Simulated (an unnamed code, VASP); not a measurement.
# Two plane-wave programs on Cd3TeO2

```
CELL_PARAMETERS angstrom
3.33876 1.92764 4.82368
-3.33876 1.92764 4.82368
0.00000 -3.85527 4.82368
ATOMIC_POSITIONS crystal
Cd 0.50000 0.00000 0.00000
Cd 0.00000 0.50000 0.00000
Cd 0.00000 0.00000 0.50000
Te 0.00000 0.00000 0.00000
O 0.23102 0.23102 0.23102
O 0.76898 0.76898 0.76898
```

Change from the starting cell: species swapped into the Lu2AlCo3 type (R-3m, No. 166).

Alike in both runs: functional PBE; k mesh 6 × 6 × 6; occupations gaussian, width 0.1 eV; no spin polarisation.

The unnamed code relaxed the structure, and its values are those at the end. VASP's run is a single point on that final structure, the one shown.

|  | VASP | unnamed code |
| --- | --- | --- |
| version | VASP 6.6.1 | unnamed code |
| potentials or method | VASP PAW PBE potentials, release 64 (Cd, Te, O) | scalar-relativistic, plane waves, PAW |
| plane-wave cutoff (eV) | 520 | 420 |
| valence electrons in the cell | 54 | 88 |

|  | VASP | unnamed code | unnamed code less VASP |
| --- | --- | --- | --- |
| gap on the k mesh at the Fermi level (eV) | 0.45 | 0.46 | +0.011 |
| least direct gap on the mesh (eV) | 1.12 | 1.16 | +0.034 |
| pressure (GPa) | 0.5 | 0.0 | -0.52 |
| rms of the force components (eV/Å) | 0.062 | 0.008 | -0.0539 |

The functional is the same, so the differences come from potentials, cutoffs and numerics. VASP's potentials hold 54 valence electrons a cell and the unnamed code's 88, so a difference there can come from the potentials and not from the codes.

Neither program's run includes spin-orbit coupling.

Time and hardware:

|  | unnamed code | VASP |
| --- | --- | --- |
| wall time | 90 s | not given |
| run on | 1 thread | 1 core |
| processor | AMD EPYC 9R45 (Zen 5) | AMD EPYC 9R45 (Zen 5) |
| launch command | `dft run input.yaml --threads 1 --pin off --max-ram 2560MiB --backend cpu --events-out ev --progress --plain --runs-dir out` | `mpirun -np 1 vasp_std > vasp.out` |

Each run was timed once on a shared host, so it is rough. The unnamed code's time covers its whole relaxation, of 17 steps. The unnamed code was a development build.
